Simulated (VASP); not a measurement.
# WS2 (R3m) in VASP: further runs, part 2 of 2

VASP 6.6.1.

### 3 Relaxation of cell and atoms, PBEsol

This run uses another cell than the first one, of 24.09 Å³/atom, 1.323 times its volume.

Contents of INCAR:

```
SYSTEM = WS2
  ALGO = Normal
  EDIFF = 1E-6
  EDIFFG = -0.01
  ENCUT = 600
  GGA = PS
  IBRION = 2
  ISIF = 3
  ISMEAR = -1
  LASPH = .TRUE.
  LCHARG = .FALSE.
  LREAL = .FALSE.
  LWAVE = .FALSE.
  NELM = 80
  NSW = 100
  PREC = Accurate
  SIGMA = 0.03
```

Contents of KPOINTS:

```
k-points
0
G
  8 8 8
  0 0 0
```

Contents of POSCAR:

```
WS2
1.0
    1.8006783900      1.0396221532      6.4337853600
   -1.8006783900      1.0396221532      6.4337853600
    0.0000000000     -2.0792443064      6.4337853600
W S
1 2
Direct
    0.0000000000      0.0000000000      0.0000000000
    0.4244224088      0.4244224088      0.4244224088
    0.2422442579      0.2422442579      0.2422442579
```

Potentials or basis: VASP PAW PBE potentials, release 64 (W_sv, S).

Launch:

```bash
$ cat potpaw_PBE.64/W_sv/POTCAR potpaw_PBE.64/S/POTCAR > POTCAR
$ mpirun -np 1 vasp_std > vasp.out
```

OUTCAR:

```text
SYSTEM = WS2
   EDIFF = 1E-6
   EDIFFG = -0.01
   ENCUT = 600
   GGA = PS
   IBRION = 2
   ISIF = 3
   ISMEAR = -1
   LASPH = .TRUE.
   LREAL = .FALSE.
   NELM = 80
   NSW = 100
   PREC = Accurate

 ion  position               nearest neighbor table
   1  0.000  0.000  0.000-   3 2.72   3 2.72   3 2.72   2 2.72   2 2.72   2 2.72
   2  0.424  0.424  0.424-   1 2.72   1 2.72   1 2.72
   3  0.242  0.242  0.242-   1 2.72   1 2.72   1 2.72

  LATTYP: Found a trigonal (rhomboedric) cell.
 ALAT       =     6.7614237365
 COS(alpha) =     0.8581510932

  Lattice vectors:

 A1 = (   1.8006783900,   1.0396221532,   6.4337853600)
 A2 = (  -1.8006783900,   1.0396221532,   6.4337853600)
 A3 = (   0.0000000000,  -2.0792443064,   6.4337853600)

Analysis of symmetry for initial positions (statically):
=====================================================================
 Subroutine PRICEL returns:
 Original cell was already a primitive cell.

 Routine SETGRP: Setting up the symmetry group for a
 trigonal (rhombohedral) supercell.

 Subroutine GETGRP returns: Found  6 space group operations
 (whereof  6 operations were pure point group operations)
 out of a pool of 12 trial point group operations.

The static configuration has the point symmetry C_3v.

Analysis of symmetry for dynamics (positions and initial velocities):
=====================================================================
 Subroutine PRICEL returns:
 Original cell was already a primitive cell.

 Routine SETGRP: Setting up the symmetry group for a
 trigonal (rhombohedral) supercell.

 Subroutine GETGRP returns: Found  6 space group operations
 (whereof  6 operations were pure point group operations)
 out of a pool of 12 trial point group operations.

The dynamic configuration has the point symmetry C_3v.

 Subroutine INISYM returns: Found  6 space group operations
 (whereof  6 operations are pure point group operations),
 and found     1 'primitive' translations

----------------------------------------------------------------------------------------

                                     Primitive cell

  volume of cell :      72.2652

  direct lattice vectors                    reciprocal lattice vectors
     1.800678390  1.039622153  6.433785360     0.277673127  0.160314655  0.051809831
    -1.800678390  1.039622153  6.433785360    -0.277673127  0.160314655  0.051809831
     0.000000000 -2.079244306  6.433785360     0.000000000 -0.320629310  0.051809831

  length of vectors
     6.761423736  6.761423736  6.761423736     0.324788258  0.324788258  0.324788258

  position of ions in fractional coordinates (direct lattice)
     0.000000000  0.000000000  0.000000000
     0.424422409  0.424422409  0.424422409
     0.242244258  0.242244258  0.242244258

  ion indices of the primitive-cell ions
   primitive index   ion index
                 1           1
                 2           2
                 3           3

----------------------------------------------------------------------------------------

 KPOINTS: k-points

Automatic generation of k-mesh.
 Grid dimensions read from file:
 generate k-points for:    8    8    8

 Generating k-lattice:

  Cartesian coordinates                     Fractional coordinates (reciprocal lattice)
     0.034709141  0.020039332  0.006476229     0.125000000  0.000000000  0.000000000
    -0.034709141  0.020039332  0.006476229     0.000000000  0.125000000  0.000000000
     0.000000000 -0.040078664  0.006476229     0.000000000  0.000000000  0.125000000

  Length of vectors
     0.040598532  0.040598532  0.040598532

  Shift w.r.t. Gamma in fractional coordinates (k-lattice)
     0.000000000  0.000000000  0.000000000

 Subroutine IBZKPT returns following result:
 ===========================================

 Found     65 irreducible k-points:

 Following reciprocal coordinates:
            Coordinates               Weight
  0.000000  0.000000  0.000000      1.000000
  0.125000 -0.000000  0.000000      6.000000
  0.250000 -0.000000  0.000000      6.000000
  0.375000 -0.000000  0.000000      6.000000
  0.500000 -0.000000  0.000000      3.000000
  0.125000  0.125000  0.000000      6.000000
[... 16 lines left out ...]
  0.250000  0.125000  0.125000      6.000000
  0.375000  0.125000  0.125000      6.000000
 [... further k-points ...]
   k-points           NKPTS =     65   k-points in BZ     NKDIM =     65   number of bands    NBANDS=     17
   number of dos      NEDOS =    301   number of ions     NIONS =      3
   total plane-waves  NPLWV = 157464
   dimension x,y,z NGX =    54 NGY =   54 NGZ =   54
   dimension x,y,z NGXF=   108 NGYF=  108 NGZF=  108
   ions per type =               1   2
   NGX,Y,Z   is equivalent  to a cutoff of  13.28, 13.28, 13.28 a.u.
   NGXF,Y,Z  is equivalent  to a cutoff of  26.55, 26.55, 26.55 a.u.
 SYSTEM =  WS2
   PREC   = accura    normal or accurate (medium, high low for compatibility)
   ISTART =      0    job   : 0-new  1-cont  2-samecut
   ICHARG =      2    charge: 1-file 2-atom 10-const
   ISPIN  =      1    spin polarized calculation?
   LNONCOLLINEAR =      F non collinear calculations
   LSORBIT =      F    spin-orbit coupling
   LASPH  =      T    aspherical Exc in radial PAW
   ENCUT  =  600.0 eV  44.10 Ry    6.64 a.u.  13.50 13.50 13.50*2*pi/ulx,y,z
   NELM   =     80;   NELMIN=  2; NELMDL= -5     # of ELM steps
   EDIFF  = 0.1E-05   stopping-criterion for ELM
   LREAL  =      F    real-space projection
   EDIFFG = -.1E-01   stopping-criterion for IOM
   NSW    =    100    number of steps for IOM
   IBRION =      2    ionic relax: 0-MD 1-quasi-New 2-CG
   NFREE  =      1    steps in history (QN), initial steepest desc. (CG)
   ISIF   =      3    stress and relaxation
   ISYM   =      2    0-nonsym 1-usesym 2-fastsym
   POTIM  = 0.5000    time-step for ionic-motion
   TEBEG  =    0.0;   TEEND  =   0.0 temperature during run
   PSTRESS=    0.0 pullay stress
   NELECT =      26.0000    total number of electrons
   NUPDOWN=      -1.0000    fix difference up-down
   EMIN   =  10.00;   EMAX   =-10.00  energy-range for DOS
   EFERMI =   0.00;   METHOD = LEGACY
   ISMEAR =    -1;   SIGMA  =   0.03  broadening in eV -4-tet -1-fermi 0-gaus
   EFERMI_NEDOS =   21; number of points for ismear=-14 and -15
   IALGO  =     38    algorithm
   IMIX   =      4    mixing-type and parameters
     AMIX     =   0.40;   BMIX     =  1.00
     AMIX_MAG =   1.60;   BMIX_MAG =  1.00
  volume/ion in A,a.u.               =      24.09       162.56
  Fermi-wavevector in a.u.,A,eV,Ry     =   1.164366  2.200332 18.446068  1.355748
  Thomas-Fermi vector in A             =   2.300905
   LORBIT       =      0    0 simple, 1 ext, 2 COOP (PROOUT), +10 PAW based schemes
   GGA     = PS    functional components
   LHFCALC =     F    Hartree Fock is set to
   AEXX    =    0.0000 exact exchange contribution
   IVDW    =     0    specifies the selected vdW correction
   LEPSILON=     F    determine dielectric tensor
   LRPA    =     F    only Hartree local field effects (RPA)
 conjugate gradient relaxation of ions
 non-spin polarized calculation
  energy-cutoff  :      600.00
  volume of cell :       72.27
 maximum number of plane-waves:      2425
   NGX = 27   NGY = 27   NGZ = 27

--------------------------------------- Ionic step        1  -------------------------------------------

 number of electron      26.0000000 magnetization

 Free energy of the ion-electron system (eV)
  ---------------------------------------------------
  ext. energy  EPLUGINS =         0.00000000
  ---------------------------------------------------
  free energy    TOTEN  =       -22.29023777 eV

  energy without entropy =      -22.29023776  energy(sigma->0) =      -22.29023776

 E-fermi :   4.2456     XC(G=0):  -9.8100

 val. band max:        3.8350523778   @ k =   0.5000   0.5000   0.5000
 cond. band min:       4.7452374234   @ k =  -0.3750   0.3750   0.0000
 fundamental gap:      0.9101850456
 Fermi energy:         4.2456015747
[... 1073 lines left out ...]
  FREE ENERGIE OF THE ION-ELECTRON SYSTEM (eV)
  ---------------------------------------------------
  free  energy   TOTEN  =       -25.1194050482 eV

  energy  without entropy=      -25.1194049087  energy(sigma->0) =      -25.11940498

[... ionic steps 4 to 22 ...]

--------------------------------------- Ionic step       23  -------------------------------------------

 number of electron      26.0000001 magnetization

------------------------ aborting loop because EDIFF is reached ----------------------------------------
[... 69 lines left out ...]
--------------------------------------- Ionic step       25  -------------------------------------------

 number of electron      26.0000001 magnetization

 Free energy of the ion-electron system (eV)
  ---------------------------------------------------
  ext. energy  EPLUGINS =         0.00000000
  ---------------------------------------------------
  free energy    TOTEN  =       -25.27558351 eV

  energy without entropy =      -25.27558351  energy(sigma->0) =      -25.27558351

 E-fermi :   7.4349     XC(G=0): -10.9039

 val. band max:        6.9042714131   @ k =   0.5000   0.5000   0.5000
 cond. band min:       8.2222347489   @ k =  -0.2500   0.1250   0.0000
 fundamental gap:      1.3179633358
 Fermi energy:         7.4348635949
[... 510 lines left out ...]
  FREE ENERGIE OF THE ION-ELECTRON SYSTEM (eV)
  ---------------------------------------------------
  free  energy   TOTEN  =       -25.2755835069 eV

  energy  without entropy=      -25.2755835069  energy(sigma->0) =      -25.27558351

 reached required accuracy - stopping structural energy minimisation
```

It took 35 min on 1 thread of Intel Xeon 6975P-C (Granite Rapids), shared host; peak memory 0.49 GiB.

Results:

| Property | Result |
| --- | --- |
| Free energy | -25.2756 eV |
| Relaxed volume | 18.24 Å³/atom |
| Relaxed cell | a = 6.626 Å, b = 6.626 Å, c = 6.626 Å, α = 27.49°, β = 27.49°, γ = 27.49° |
| Space group after relaxing (to 0.05 Å) | R3m (No. 160) |
| Energy gained by relaxing | 995.1 meV/atom |
| Ionic steps | 25 |
| Pressure after relaxing | 0.0 GPa |
| Largest force after relaxing | 0.005 eV/Å |
| Band gap on the k mesh | 1.32 eV, indirect (least direct gap 2.36 eV) |

Forces in eV/Å, atoms in the order of the input:
```
W    0.000  0.000  0.003
S    0.000  0.000  0.003
S    0.000  0.000 -0.005
```

Step by step:
```tsv
step	energy change (eV)	largest force (eV/Å)	pressure (GPa)	volume (Å³)
1	0.0000	3.7577	-29.23	72.27
2	5.0770	16.8244	181.60	35.35
3	-2.8292	0.4108	-7.30	53.66
4	-2.8675	0.0286	-3.83	52.61
5	-2.8776	0.4071	-0.65	51.74
6	-2.9548	0.2055	0.97	50.60
7	-2.9549	0.1801	0.88	50.65
8	-2.9599	0.2970	-0.45	51.23
9	-2.9612	0.3983	-1.47	51.70
10	-2.9630	0.3750	-1.35	51.77
11	-2.9679	0.3086	-1.11	51.99
12	-2.9754	0.1721	-0.54	52.43
13	-2.9814	0.1616	0.76	53.30
14	-2.9838	0.0478	0.09	53.84
15	-2.9846	0.0544	-0.49	54.33
16	-2.9852	0.0302	-0.15	54.41
17	-2.9853	0.0189	0.02	54.44
18	-2.9853	0.0144	0.08	54.46
19	-2.9853	0.0159	0.07	54.46
20	-2.9853	0.0096	0.07	54.50
21	-2.9853	0.0362	0.05	54.57
22	-2.9853	0.0343	0.02	54.60
23	-2.9853	0.0286	-0.07	54.71
24	-2.9853	0.0107	-0.02	54.71
25	-2.9853	0.0054	0.02	54.71
```

Final structure:
```cif
data_structure
_symmetry_space_group_name_H-M 'P 1'
_symmetry_Int_Tables_number 1
_cell_length_a 6.6261
_cell_length_b 6.6261
_cell_length_c 6.6261
_cell_angle_alpha 27.489
_cell_angle_beta 27.489
_cell_angle_gamma 27.489
_cell_volume 54.71
loop_
_atom_site_label
_atom_site_type_symbol
_atom_site_fract_x
_atom_site_fract_y
_atom_site_fract_z
_atom_site_occupancy
W1 W 0.99999 0.99999 0.99999 1
S1 S 0.41532 0.41532 0.41532 1
S2 S 0.25136 0.25136 0.25136 1
```

Levels at points of the mesh, in eV from the valence-band top:
```csv
k point,band 9,band 10,band 11,band 12,band 13,band 14,band 15,band 16,band 17
"(0.00, 0.00, 0.00)",-3.37,-2.10,-2.10,-1.67,-1.11,2.43,2.43,2.68,2.68
"(0.50, 0.00, 0.00)",-5.17,-3.98,-2.50,-1.65,-1.57,2.49,2.77,3.75,4.14
"(0.50, 0.50, 0.00)",-4.92,-3.93,-2.97,-1.78,-1.42,2.46,2.92,3.36,4.50
"(0.50, 0.50, 0.50)",-3.38,-3.38,-2.08,-2.08,0.00,2.49,2.49,2.59,2.59
```

Caveat: the volume moved by over 15 % at a fixed basis, so the end points are rough; the PAW data sets were made with another functional, which shifts forces and pressure a little; spin-orbit coupling is left out, which moves the levels of the heavy elements.
